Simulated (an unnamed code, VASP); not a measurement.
**AlAs in VASP and in the unnamed code**

```
Al As
1.0
    -0.02364    2.82075    2.82075
     2.82075   -0.02364    2.82075
     2.82075    2.82075   -0.02364
Al As
1 1
Direct
  0.00000 0.00000 0.00000
  0.25000 0.25000 0.25000
```

Change from the starting cell: strained cell.

Alike in both runs: task relaxation of the atoms; functional PBEsol; k mesh 9 × 9 × 9; occupations gaussian, width 0.02 eV; no spin polarisation.

|  | VASP | unnamed code |
| --- | --- | --- |
| version | VASP 6.6.1 | unnamed code |
| potentials or method | VASP PAW PBE potentials, release 64 (Al, As), cutoff 450 eV | scalar-relativistic, plane waves, PAW |
| valence electrons in the cell | 8 | 18 |

|  | VASP | unnamed code | unnamed code less VASP |
| --- | --- | --- | --- |
| gap on the k mesh at the Fermi level, each at its own relaxed structure (eV) | 1.32 | 1.33 | +0.012 |

VASP's potentials were made for PBE, not for PBEsol. VASP's potentials hold 8 valence electrons a cell and the unnamed code's 18, so a difference there can come from the potentials and not from the codes. The unnamed code's warnings: stress scf threshold loose.

How long it took:

|  | VASP | unnamed code |
| --- | --- | --- |
| wall time | not given | 6.3 s |
| run on | 1 core | 2 threads |
| processor | AMD EPYC 7R13 | Intel Xeon at 2.3 GHz |
| launch command | `mpirun -np 1 vasp_std > vasp.out` | `dft run input.yaml --threads 2 --pin off --max-ram 6144MiB --backend cpu --events-out ev --progress --plain --runs-dir out` |

Each time is that of a single run on a host shared with other jobs, which can slow it. The unnamed code's time covers its whole relaxation, of 4 steps. The unnamed code was a development build.
